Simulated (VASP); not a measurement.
# TiB (R3m) in VASP: single point with r2SCAN

Aim: the single point of TiB with r2SCAN.

All numbers are computed with VASP 6.6.1; they aren't measurements. Logs are shortened: lines on timing, memory, paths and dates and some standing lists are left out, and cuts for length are marked.

## 1. The cell of the first run

The structure is trigonal, space group R3m (No. 160). Conventional cell: a = 2.971 Å, b = 2.971 Å, c = 7.278 Å, α = 90.00°, β = 90.00°, γ = 120.00°. Ti (site symmetry 3m) has 4 B at 1.64 to 1.89 Å within 2.2 Å. B (site symmetry 3m) has 4 Ti at 1.64 to 1.89 Å within 2.2 Å.

## 2. Single point, r2SCAN

POSCAR reads:

```
TiB
1.0
    0.0000000000      2.1010000000      2.1010000000
    2.1010000000      0.0000000000      2.1010000000
    2.1010000000      2.1010000000      0.0000000000
Ti B
1 1
Direct
    0.6778655661      0.7740448113      0.7740448113
    0.0000000000      0.0000000000      0.0000000000
```

INCAR.step1 reads:

```
PREC = Accurate ; ENCUT = 550
ISMEAR = 0 ; SIGMA = 0.15
LREAL = F ; LASPH = T
NELM = 120 ; NBANDS = 14
GGA = PE ; ALGO = Normal
EDIFF = 1E-5 ; LWAVE = T
LCHARG = F ; GGA_COMPAT = F
```

INCAR.step2 reads:

```
PREC = Accurate ; ENCUT = 550
EDIFF = 1E-6 ; ISMEAR = 0
SIGMA = 0.15 ; LREAL = F
LASPH = T ; NELM = 120
ALGO = Normal ; ISIF = 2
LWAVE = F ; LCHARG = T
METAGGA = R2SCAN ; LMIXTAU = T
LELF = T ; LVHAR = T
NBANDS = 14 ; ISTART = 1
GGA_COMPAT = F
```

KPOINTS reads:

```
regular mesh
0
Gamma
  20 20 20
```

Potentials or basis: VASP PAW PBE potentials, release 64 (Ti_sv, B).

Command:

```sh
$ cat potpaw_PBE.64/Ti_sv/POTCAR potpaw_PBE.64/B/POTCAR > POTCAR
$ cp INCAR.step1 INCAR
$ mpirun -np 1 vasp_std > vasp.out
$ cp INCAR.step2 INCAR
$ mpirun -np 1 vasp_std > vasp.out
```

OUTCAR:

```text
PREC = Accurate
   ENCUT = 550
   EDIFF = 1E-6
   ISMEAR = 0
   LREAL = F
   LASPH = T
   NELM = 120
   ISIF = 2
   METAGGA = R2SCAN
   ISTART = 1

 ion  position               nearest neighbor table
   1  0.678  0.774  0.774-   2 1.64   2 1.89   2 1.89   2 1.89
   2  0.000  0.000  0.000-   1 1.64   1 1.89   1 1.89   1 1.89

  LATTYP: Found a face centered cubic cell.
 ALAT       =     4.2020000000

  Lattice vectors:

 A1 = (   0.0000000000,   2.1010000000,   2.1010000000)
 A2 = (   2.1010000000,   0.0000000000,   2.1010000000)
 A3 = (   2.1010000000,   2.1010000000,   0.0000000000)

Analysis of symmetry for initial positions (statically):
=====================================================================
 Subroutine PRICEL returns:
 Original cell was already a primitive cell.

 Routine SETGRP: Setting up the symmetry group for a
 face centered cubic supercell.

 Subroutine GETGRP returns: Found  6 space group operations
 (whereof  6 operations were pure point group operations)
 out of a pool of 48 trial point group operations.

The static configuration has the point symmetry C_3v.

Analysis of symmetry for dynamics (positions and initial velocities):
=====================================================================
 Subroutine PRICEL returns:
 Original cell was already a primitive cell.

 Routine SETGRP: Setting up the symmetry group for a
 face centered cubic supercell.

 Subroutine GETGRP returns: Found  6 space group operations
 (whereof  6 operations were pure point group operations)
 out of a pool of 48 trial point group operations.

The dynamic configuration has the point symmetry C_3v.

 Subroutine INISYM returns: Found  6 space group operations
 (whereof  6 operations are pure point group operations),
 and found     1 'primitive' translations

----------------------------------------------------------------------------------------

                                     Primitive cell

  volume of cell :      18.5485

  direct lattice vectors                    reciprocal lattice vectors
     0.000000000  2.101000000  2.101000000    -0.237981913  0.237981913  0.237981913
     2.101000000  0.000000000  2.101000000     0.237981913 -0.237981913  0.237981913
     2.101000000  2.101000000  0.000000000     0.237981913  0.237981913 -0.237981913

  length of vectors
     2.971262695  2.971262695  2.971262695     0.412196765  0.412196765  0.412196765

  position of ions in fractional coordinates (direct lattice)
     0.677865566  0.774044811  0.774044811
[... 89 lines left out ...]
   NELECT =      15.0000    total number of electrons
   NUPDOWN=      -1.0000    fix difference up-down
   EMIN   =  10.00;   EMAX   =-10.00  energy-range for DOS
   EFERMI =   0.00;   METHOD = LEGACY
   ISMEAR =     0;   SIGMA  =   0.15  broadening in eV -4-tet -1-fermi 0-gaus
   EFERMI_NEDOS =   21; number of points for ismear=-14 and -15
   IALGO  =     38    algorithm
   IMIX   =      4    mixing-type and parameters
     AMIX     =   0.40;   BMIX     =  1.00
     AMIX_MAG =   1.60;   BMIX_MAG =  1.00
  volume/ion in A,a.u.               =       9.27        62.59
  Fermi-wavevector in a.u.,A,eV,Ry     =   1.525232  2.882270 31.651671  2.326332
  Thomas-Fermi vector in A             =   2.633430
   LORBIT       =      0    0 simple, 1 ext, 2 COOP (PROOUT), +10 PAW based schemes
   METAGGA = R2SCAN    functional components
   LHFCALC =     F    Hartree Fock is set to
   AEXX    =    0.0000 exact exchange contribution
   IVDW    =     0    specifies the selected vdW correction
   LEPSILON=     F    determine dielectric tensor
   LRPA    =     F    only Hartree local field effects (RPA)
 non-spin polarized calculation
 Gauss-broadening in eV      SIGMA  =   0.15
  energy-cutoff  :      550.00
  volume of cell :       18.55
 maximum number of plane-waves:       560
   NGX = 11   NGY = 11   NGZ = 11

 number of electron      15.0000000 magnetization

 Free energy of the ion-electron system (eV)
  ---------------------------------------------------
  ext. energy  EPLUGINS =         0.00000000
  ---------------------------------------------------
  free energy    TOTEN  =       -15.34662542 eV

  energy without entropy =      -15.33552078  energy(sigma->0) =      -15.34107310

 E-fermi :   9.3725     XC(G=0): -13.6688

 val. band max:        9.3694350109   @ k =   0.5000   0.2000   0.0500
 cond. band min:       9.3752953668   @ k =   0.3000   0.1500  -0.3000
 fundamental gap:      0.0058603559
 Fermi energy:         9.3725350072

 k-point     1 :       0.0000    0.0000    0.0000
  band No.  band energies     occupation
      1     -47.7811      2.00000
      2     -23.1108      2.00000
      3     -22.7385      2.00000
      4     -22.7385      2.00000
      5      -0.1901      2.00000
      6       7.0923      2.00000
      7       7.3676      2.00000
      8       7.3676      2.00000
      9      12.9251      0.00000
     10      12.9251      0.00000
     11      21.3320      0.00000
     12      21.9502      0.00000
     13      21.9502      0.00000
     14      25.6743      0.00000
[... 377 lines left out ...]
      1     -47.7704      2.00000
      2     -23.1411      2.00000
      3     -22.7920      2.00000
      4     -22.7516      2.00000
      5       0.0753      2.00000
      6       7.0518      2.00000
      7       7.3996      2.00000
      8       7.4852      2.00000
      9      12.6651      0.00000
     10      12.9650      0.00000
     11      21.4502      0.00000
     12      21.7596      0.00000
     13      22.0976      0.00000
     14      25.4406      0.00000

 [... further k-points ...]

------------------------ aborting loop because EDIFF is reached ----------------------------------------

  FORCE on cell =-STRESS in cart. coord.  units (eV):
  Direction    XX          YY          ZZ          XY          YZ          ZX
  --------------------------------------------------------------------------------------
  -------------------------------------------------------------------------------------
  Total       14.3415751     14.3415751     14.3415751     -3.5131600      3.5131600     -3.5131600
  in kB     1238.7945396   1238.7945396   1238.7945396   -303.4592322    303.4592322   -303.4592322
  external PRESSURE =    1238.7945396 kB  Pullay stress =       0.0000000 kB

 VOLUME and BASIS-vectors are now :
 -----------------------------------------------------------------------------
  energy-cutoff  :      550.00
  volume of cell :       18.55
      direct lattice vectors                 reciprocal lattice vectors
     0.000000000  2.101000000  2.101000000    -0.237981913  0.237981913  0.237981913
     2.101000000  0.000000000  2.101000000     0.237981913 -0.237981913  0.237981913
     2.101000000  2.101000000  0.000000000     0.237981913  0.237981913 -0.237981913

 POSITION                                       TOTAL-FORCE (eV/Angst)
 -----------------------------------------------------------------------------------
      3.25254      3.05046      3.05046        -3.095396      3.095396      3.095396
      0.00000      0.00000      0.00000         3.095396     -3.095396     -3.095396
 -----------------------------------------------------------------------------------
    total drift:                                0.000073     -0.000074     -0.000074

  FREE ENERGIE OF THE ION-ELECTRON SYSTEM (eV)
  ---------------------------------------------------
  free  energy   TOTEN  =       -15.3466254233 eV

  energy  without entropy=      -15.3355207812  energy(sigma->0) =      -15.34107310
```

OSZICAR.step1:

```text
N       E                     dE             d eps       ncg     rms          rms(c)
DAV:   1     0.129010098680E+03    0.12901E+03   -0.81847E+03 21876   0.137E+03
DAV:   2    -0.228660548885E+01   -0.13130E+03   -0.12442E+03 22522   0.346E+02
DAV:   3    -0.117681698282E+02   -0.94816E+01   -0.91555E+01 32634   0.872E+01
DAV:   4    -0.123369272077E+02   -0.56876E+00   -0.56768E+00 25206   0.159E+01
DAV:   5    -0.123458003852E+02   -0.88732E-02   -0.88724E-02 29206   0.198E+00    0.253E+01
DAV:   6    -0.949967810077E+01    0.28461E+01   -0.61698E+00 29258   0.392E+01    0.606E+00
DAV:   7    -0.955134485478E+01   -0.51667E-01   -0.77136E-01 22708   0.957E+00    0.519E+00
DAV:   8    -0.960773570918E+01   -0.56391E-01   -0.13522E-01 33674   0.303E+00    0.117E+00
DAV:   9    -0.961470353333E+01   -0.69678E-02   -0.13114E-02 22102   0.107E+00    0.213E-01
DAV:  10    -0.961463159371E+01    0.71940E-04   -0.22794E-03 26884   0.483E-01    0.190E-01
DAV:  11    -0.961460678678E+01    0.24807E-04   -0.22572E-04 22390   0.162E-01    0.126E-01
DAV:  12    -0.961458198962E+01    0.24797E-04   -0.29960E-05 28146   0.646E-02    0.478E-03
DAV:  13    -0.961458246254E+01   -0.47292E-06   -0.33627E-06 11204   0.162E-02
   1 F= -.96145825E+01 E0= -.96087690E+01  d E =-.116270E-01
```

It took 21 min on 1 thread of Oxide Virtual Turin-like, shared host; peak memory 0.31 GiB.

What came out:

- Free energy: -15.3466 eV
- Pressure: 123.9 GPa
- Largest force: 5.361 eV/Å
- Band gap on the k mesh: zero (an odd number of electrons rules out a gap without spin polarisation)

Forces in eV/Å, atoms in the order of the input:
```
Ti  -3.095  3.095  3.095
B    3.095 -3.095 -3.095
```

Stress tensor (GPa, compression positive):
```
123.88 -30.35 -30.35
-30.35 123.88  30.35
-30.35  30.35 123.88
```

Caveat: the cell differs from its parent crystal (all Ti atoms moved +0.175 Å, as atom 1 towards its neighbour atom 2 (B) at 1.820 Å); the cell stands under pressure; the PAW data sets were made with another functional, which shifts forces and pressure a little; an odd number of electrons without spin polarisation forces a metal; a magnetic or distorted state may lie lower.
